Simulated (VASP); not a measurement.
# Be in VASP: a series of runs

The runs below take Be through single point, relaxation of cell and atoms, with PBE.

Everything below comes from runs of VASP 6.6.1. Logs are shortened: lines on timing, memory, paths and dates and some standing lists are left out, and cuts for length are marked.

**1. The cell of the first run**

Symmetry: R32, No. 155, trigonal system. Conventional cell: a = 5.999 Å, b = 5.999 Å, c = 6.310 Å, α = 90.00°, β = 90.00°, γ = 120.00°. Within 2.8 Å of Be (site symmetry 2) lie 12 Be at 2.12 to 2.41 Å. Be (site symmetry 2) has 12 Be at 2.12 to 2.43 Å within 2.8 Å. Be (site symmetry 3) has 12 Be at 2.15 to 2.43 Å within 2.8 Å.

**2. Single point, PBE**

Contents of INCAR:

```
  ALGO = Normal
  EDIFF = 1E-7
  ENCUT = 520
  GGA = PE
  ISIF = 2
  ISMEAR = 0
  LASPH = True
  LCHARG = False
  LREAL = False
  LWAVE = False
  NBANDS = 18
  NELM = 100
  PREC = Accurate
  SIGMA = 0.1
```

Contents of KPOINTS:

```
k-points
0
Gamma
  9 9 9
```

Contents of POSCAR:

```
Be
1.0
    2.9995168774      1.7317718766      2.1031720844
   -2.9995168774      1.7317718766      2.1031720844
    0.0000000000     -3.4635437532      2.1031720844
Be
8
Direct
    0.8074739732      0.1925260268      0.5000000000
    0.6956661456      0.3043338544      0.0000000000
    0.2540049110      0.2540049110      0.2540049110
    0.1925260268      0.5000000000      0.8074739732
    0.5000000000      0.8074739732      0.1925260268
    0.7459950890      0.7459950890      0.7459950890
    0.0000000000      0.6956661456      0.3043338544
    0.3043338544      0.0000000000      0.6956661456
```

Potentials or basis: VASP PAW PBE potentials, release 64 (Be).

Launch:

```
$ cat potpaw_PBE.64/Be/POTCAR > POTCAR
$ mpirun -np 1 vasp_std > vasp.out
```

OUTCAR:

```text
EDIFF = 1E-7
   ENCUT = 520
   GGA = PE
   ISIF = 2
   ISMEAR = 0
   LASPH = True
   LREAL = False
   NELM = 100
   PREC = Accurate

 ion  position               nearest neighbor table
   1  0.807  0.193  0.500-   4 2.12   5 2.12   2 2.13   2 2.13   6 2.15   3 2.15   8 2.32   7 2.32
                             7 2.35   8 2.35
   2  0.696  0.304  0.000-   7 2.12   8 2.12   1 2.13   1 2.13   6 2.15   3 2.15   4 2.32   5 2.32
                             5 2.35   4 2.35
   3  0.254  0.254  0.254-   8 2.15   2 2.15   7 2.15   4 2.15   1 2.15   5 2.15
   4  0.193  0.500  0.807-   5 2.12   1 2.12   8 2.13   8 2.13   3 2.15   6 2.15   2 2.32   7 2.32
                             7 2.35   2 2.35
   5  0.500  0.807  0.193-   4 2.12   1 2.12   7 2.13   7 2.13   6 2.15   3 2.15   2 2.32   8 2.32
                             8 2.35   2 2.35
   6  0.746  0.746  0.746-   7 2.15   2 2.15   8 2.15   5 2.15   1 2.15   4 2.15
   7  0.000  0.696  0.304-   8 2.12   2 2.12   5 2.13   5 2.13   6 2.15   3 2.15   4 2.32   1 2.32
                             1 2.35   4 2.35
   8  0.304  0.000  0.696-   7 2.12   2 2.12   4 2.13   4 2.13   3 2.15   6 2.15   5 2.32   1 2.32
                             1 2.35   5 2.35

  LATTYP: Found a trigonal (rhomboedric) cell.
 ALAT       =     4.0520942915
 COS(alpha) =    -0.0959065686

  Lattice vectors:

 A1 = (   2.9995168774,   1.7317718766,   2.1031720844)
 A2 = (  -2.9995168774,   1.7317718766,   2.1031720844)
 A3 = (   0.0000000000,  -3.4635437532,   2.1031720844)

Analysis of symmetry for initial positions (statically):
=====================================================================
 Subroutine PRICEL returns:
 Original cell was already a primitive cell.

 Routine SETGRP: Setting up the symmetry group for a
 trigonal (rhombohedral) supercell.

 Subroutine GETGRP returns: Found  6 space group operations
 (whereof  6 operations were pure point group operations)
 out of a pool of 12 trial point group operations.

The static configuration has the point symmetry D_3 .

Analysis of symmetry for dynamics (positions and initial velocities):
=====================================================================
 Subroutine PRICEL returns:
 Original cell was already a primitive cell.

 Routine SETGRP: Setting up the symmetry group for a
 trigonal (rhombohedral) supercell.

 Subroutine GETGRP returns: Found  6 space group operations
 (whereof  6 operations were pure point group operations)
 out of a pool of 12 trial point group operations.

The dynamic configuration has the point symmetry D_3 .

 Subroutine INISYM returns: Found  6 space group operations
 (whereof  6 operations are pure point group operations),
 and found     1 'primitive' translations

----------------------------------------------------------------------------------------

                                     Primitive cell

  volume of cell :      65.5493

  direct lattice vectors                    reciprocal lattice vectors
     2.999516877  1.731771877  2.103172084     0.166693511  0.096240544  0.158490756
    -2.999516877  1.731771877  2.103172084    -0.166693511  0.096240544  0.158490756
     0.000000000 -3.463543753  2.103172084     0.000000000 -0.192481087  0.158490756

  length of vectors
     4.052094291  4.052094291  4.052094291     0.249335695  0.249335695  0.249335695

  position of ions in fractional coordinates (direct lattice)
     0.807473973  0.192526027  0.500000000
     0.695666146  0.304333854  0.000000000
     0.254004911  0.254004911  0.254004911
     0.192526027  0.500000000  0.807473973
     0.500000000  0.807473973  0.192526027
     0.745995089  0.745995089  0.745995089
     1.000000000  0.695666146  0.304333854
     0.304333854  1.000000000  0.695666146

  ion indices of the primitive-cell ions
   primitive index   ion index
                 1           1
                 2           2
                 3           3
                 4           4
                 5           5
                 6           6
                 7           7
                 8           8

----------------------------------------------------------------------------------------

 KPOINTS: k-points

Automatic generation of k-mesh.
 Grid dimensions read from file:
 generate k-points for:    9    9    9

 Generating k-lattice:

  Cartesian coordinates                     Fractional coordinates (reciprocal lattice)
     0.018521501  0.010693394  0.017610084     0.111111111  0.000000000  0.000000000
    -0.018521501  0.010693394  0.017610084     0.000000000  0.111111111  0.000000000
     0.000000000 -0.021386787  0.017610084     0.000000000  0.000000000  0.111111111

  Length of vectors
     0.027703966  0.027703966  0.027703966

  Shift w.r.t. Gamma in fractional coordinates (k-lattice)
     0.000000000  0.000000000  0.000000000

 Subroutine IBZKPT returns following result:
 ===========================================

 Found     85 irreducible k-points:

 Following reciprocal coordinates:
            Coordinates               Weight
  0.000000  0.000000  0.000000      1.000000
  0.111111 -0.000000 -0.000000      6.000000
  0.222222 -0.000000  0.000000      6.000000
  0.333333 -0.000000 -0.000000      6.000000
  0.444444 -0.000000  0.000000      6.000000
  0.111111  0.111111 -0.000000      6.000000
[... 16 lines left out ...]
 -0.333333  0.333333  0.000000      6.000000
  0.444444  0.444444  0.000000      6.000000
 [... further k-points ...]
   k-points           NKPTS =     85   k-points in BZ     NKDIM =     85   number of bands    NBANDS=     18
   number of dos      NEDOS =    301   number of ions     NIONS =      8
   total plane-waves  NPLWV =  27000
   dimension x,y,z NGX =    30 NGY =   30 NGZ =   30
   dimension x,y,z NGXF=    60 NGYF=   60 NGZF=   60
   ions per type =               8
   NGX,Y,Z   is equivalent  to a cutoff of  12.31, 12.31, 12.31 a.u.
   NGXF,Y,Z  is equivalent  to a cutoff of  24.62, 24.62, 24.62 a.u.
 SYSTEM =  unknown system
   PREC   = accura    normal or accurate (medium, high low for compatibility)
   ISTART =      0    job   : 0-new  1-cont  2-samecut
   ICHARG =      2    charge: 1-file 2-atom 10-const
   ISPIN  =      1    spin polarized calculation?
   LNONCOLLINEAR =      F non collinear calculations
   LSORBIT =      F    spin-orbit coupling
   LASPH  =      T    aspherical Exc in radial PAW
   ENCUT  =  520.0 eV  38.22 Ry    6.18 a.u.   7.53  7.53  7.53*2*pi/ulx,y,z
   NELM   =    100;   NELMIN=  2; NELMDL= -5     # of ELM steps
   EDIFF  = 0.1E-06   stopping-criterion for ELM
   LREAL  =      F    real-space projection
   EDIFFG = 0.1E-05   stopping-criterion for IOM
   NSW    =      0    number of steps for IOM
   IBRION =     -1    ionic relax: 0-MD 1-quasi-New 2-CG
   NFREE  =      0    steps in history (QN), initial steepest desc. (CG)
   ISIF   =      2    stress and relaxation
   ISYM   =      2    0-nonsym 1-usesym 2-fastsym
   POTIM  = 0.5000    time-step for ionic-motion
   TEBEG  =    0.0;   TEEND  =   0.0 temperature during run
   PSTRESS=    0.0 pullay stress
   NELECT =      16.0000    total number of electrons
   NUPDOWN=      -1.0000    fix difference up-down
   EMIN   =  10.00;   EMAX   =-10.00  energy-range for DOS
   EFERMI =   0.00;   METHOD = LEGACY
   ISMEAR =     0;   SIGMA  =   0.10  broadening in eV -4-tet -1-fermi 0-gaus
   EFERMI_NEDOS =   21; number of points for ismear=-14 and -15
   IALGO  =     38    algorithm
   IMIX   =      4    mixing-type and parameters
     AMIX     =   0.40;   BMIX     =  1.00
     AMIX_MAG =   1.60;   BMIX_MAG =  1.00
  volume/ion in A,a.u.               =       8.19        55.29
  Fermi-wavevector in a.u.,A,eV,Ry     =   1.023117  1.933412 14.242160  1.046769
  Thomas-Fermi vector in A             =   2.156834
   LORBIT       =      0    0 simple, 1 ext, 2 COOP (PROOUT), +10 PAW based schemes
   GGA     = PE    functional components
   LHFCALC =     F    Hartree Fock is set to
   AEXX    =    0.0000 exact exchange contribution
   IVDW    =     0    specifies the selected vdW correction
   LEPSILON=     F    determine dielectric tensor
   LRPA    =     F    only Hartree local field effects (RPA)
 non-spin polarized calculation
 Gauss-broadening in eV      SIGMA  =   0.10
  energy-cutoff  :      520.00
  volume of cell :       65.55
 maximum number of plane-waves:      1793
 NGX is ok and might be reduce to    30

 number of electron      16.0000000 magnetization

 Free energy of the ion-electron system (eV)
  ---------------------------------------------------
  ext. energy  EPLUGINS =         0.00000000
  ---------------------------------------------------
  free energy    TOTEN  =       -29.81542173 eV

  energy without entropy =      -29.81156323  energy(sigma->0) =      -29.81349248

 E-fermi :   6.4724     XC(G=0): -10.4574

 val. band max:        6.4482244810   @ k =   0.3333   0.3333   0.3333
 cond. band min:       6.5223880994   @ k =  -0.2222   0.2222   0.1111
 fundamental gap:      0.0741636184
 Fermi energy:         6.4723985024

 k-point     1 :       0.0000    0.0000    0.0000
  band No.  band energies     occupation
      1      -4.4284      2.00000
      2       1.4044      2.00000
      3       1.4044      2.00000
      4       2.7091      2.00000
      5       3.0532      2.00000
      6       3.0532      2.00000
[... 10 lines left out ...]
     17      12.9443      0.00000
     18      13.2835      0.00000

 k-point     2 :       0.1111   -0.0000   -0.0000
  band No.  band energies     occupation
      1      -4.3433      2.00000
      2       0.8025      2.00000
      3       1.4781      2.00000
      4       2.3580      2.00000
      5       3.1094      2.00000
      6       3.2433      2.00000
[... 10 lines left out ...]
     17      14.0734      0.00000
     18      14.1298      0.00000
[... 442 lines left out ...]
 k-point    24 :       0.4444    0.4444    0.0000
  band No.  band energies     occupation
      1      -1.4172      2.00000
      2      -1.3695      2.00000
      3      -1.2377      2.00000
      4       0.2439      2.00000
      5       2.9553      2.00000
      6       4.3611      2.00000
[... 10 lines left out ...]
     17      15.0605      0.00000
     18      15.4873      0.00000

 [... further k-points ...]

------------------------ aborting loop because EDIFF is reached ----------------------------------------

  FORCE on cell =-STRESS in cart. coord.  units (eV):
  Direction    XX          YY          ZZ          XY          YZ          ZX
  --------------------------------------------------------------------------------------
  -------------------------------------------------------------------------------------
  Total        0.0670229      0.0670229      0.0609270      0.0000000      0.0000000      0.0000000
  in kB        1.6381953      1.6381953      1.4891972      0.0000000      0.0000000      0.0000000
  external PRESSURE =       1.5885293 kB  Pullay stress =       0.0000000 kB

 VOLUME and BASIS-vectors are now :
 -----------------------------------------------------------------------------
  energy-cutoff  :      520.00
  volume of cell :       65.55
      direct lattice vectors                 reciprocal lattice vectors
     2.999516877  1.731771877  2.103172084     0.166693511  0.096240544  0.158490756
    -2.999516877  1.731771877  2.103172084    -0.166693511  0.096240544  0.158490756
     0.000000000 -3.463543753  2.103172084     0.000000000 -0.192481087  0.158490756

 POSITION                                       TOTAL-FORCE (eV/Angst)
 -----------------------------------------------------------------------------------
      1.84455      0.00000      3.15476        -0.004109      0.000000     -0.000000
      1.17381      1.73177      2.10317         0.000266      0.000000     -0.000000
      0.00000      0.00000      1.60265        -0.000000      0.000000     -0.001699
     -0.92227     -1.59742      3.15476         0.002055      0.003559     -0.000000
     -0.92227      1.59742      3.15476         0.002055     -0.003559     -0.000000
      0.00000      0.00000      4.70687        -0.000000      0.000000      0.001699
     -2.08666      0.15066      2.10317        -0.000133      0.000230     -0.000000
      0.91285     -1.88243      2.10317        -0.000133     -0.000230     -0.000000
 -----------------------------------------------------------------------------------
    total drift:                               -0.000000      0.000000      0.000000

  FREE ENERGIE OF THE ION-ELECTRON SYSTEM (eV)
  ---------------------------------------------------
  free  energy   TOTEN  =       -29.8154217280 eV

  energy  without entropy=      -29.8115632347  energy(sigma->0) =      -29.81349248
```

Run time: 37 s. Hardware: 1 thread of Intel Xeon 6975P-C (Granite Rapids), shared host; peak memory 0.2 GiB.

What came out:

```yaml
Free_energy: -29.8154 eV
Pressure: 0.2 GPa
Largest_force: 0.004 eV/Å
Band_gap_on_the_k_mesh: zero (bands 8 and 9 overlap by 2.79 eV)
```

Forces on the atoms (eV/Å):
```
Be  -0.004  0.000  0.000
Be   0.000  0.000  0.000
Be   0.000  0.000 -0.002
Be   0.002  0.004  0.000
Be   0.002 -0.004  0.000
Be   0.000  0.000  0.002
Be   0.000  0.000  0.000
Be   0.000  0.000  0.000
```

(Part 1 of 2 ends here.)

The gap in the log of VASP goes by the Fermi energy; the results here count the filled bands.